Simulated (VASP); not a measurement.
Set up this calculation in VASP 6.6.1, as the native input.

```yaml
Task: single point
Functional: PBEsol
Potentials_or_basis: VASP PAW PBE potentials, release 64 (Th, B)
Cutoff: 520 eV
k_mesh: 6 × 6 × 6
Occupations: gaussian, width 0.05 eV
Spin: no spin polarisation
Dipole_correction: no
Further_INCAR_settings: ALGO = Normal; EDIFF = 1e-07; NBANDS = 23
```

The structure of ThB lies in POSCAR:

```
ThB
1.0
    2.0826060713     -5.5033610173      0.0000000000
    2.0826060713      5.5033610173      0.0000000000
    0.0000000000      0.0000000000      4.1042346230
Th B
2 2
Direct
    0.8547500000      0.1452500000      0.2500000000
    0.1452500000      0.8547500000      0.7500000000
    0.5640000000      0.4360000000      0.2500000000
    0.4360000000      0.5640000000      0.7500000000
```

One way to write it, as run:

INCAR

```
SYSTEM = ThB
PREC     = Accurate       ! precision mode
ENCUT    = 520            ! plane-wave cutoff, eV
EDIFF    = 1E-7           ! SCF threshold, eV
ISMEAR   = 0              ! smearing method
SIGMA    = 0.05           ! smearing width, eV
LREAL    = .False.        ! projectors in reciprocal space
LASPH    = .True.         ! aspherical terms in the spheres
NELM     = 100            ! most SCF steps
ALGO     = Normal         ! electronic algorithm
ISIF     = 2              ! what is computed and relaxed
LWAVE    = .False.        ! write WAVECAR
LCHARG   = .False.        ! write CHGCAR
GGA      = PS             ! functional
NBANDS   = 23             ! bands
```

KPOINTS

```
Automatic mesh
0
Gamma
  6 6 6
  0 0 0
```

Potentials or basis: VASP PAW PBE potentials, release 64 (Th, B).

Command:

```console
$ cat potpaw_PBE.64/Th/POTCAR potpaw_PBE.64/B/POTCAR > POTCAR
$ mpirun -np 1 vasp_std > vasp.out
```

It gave:

```json
{
  "Pressure": "-19.6 GPa",
  "Largest force": "1.264 eV/Å",
  "Band gap on the k mesh": "zero (bands 15 and 16 overlap by 1.04 eV)"
}
```

Caveat: the stress differs along the axes, from -24 to -17 GPa; the PAW data sets were made with another functional, which shifts forces and pressure a little; spin-orbit coupling is left out, which moves the levels of the heavy elements.

It took 2.5 min on 1 thread of Intel(R) Xeon(R) Platinum 8488C (Sapphire Rapids), with other jobs on the host, peak memory 0.33 GiB.
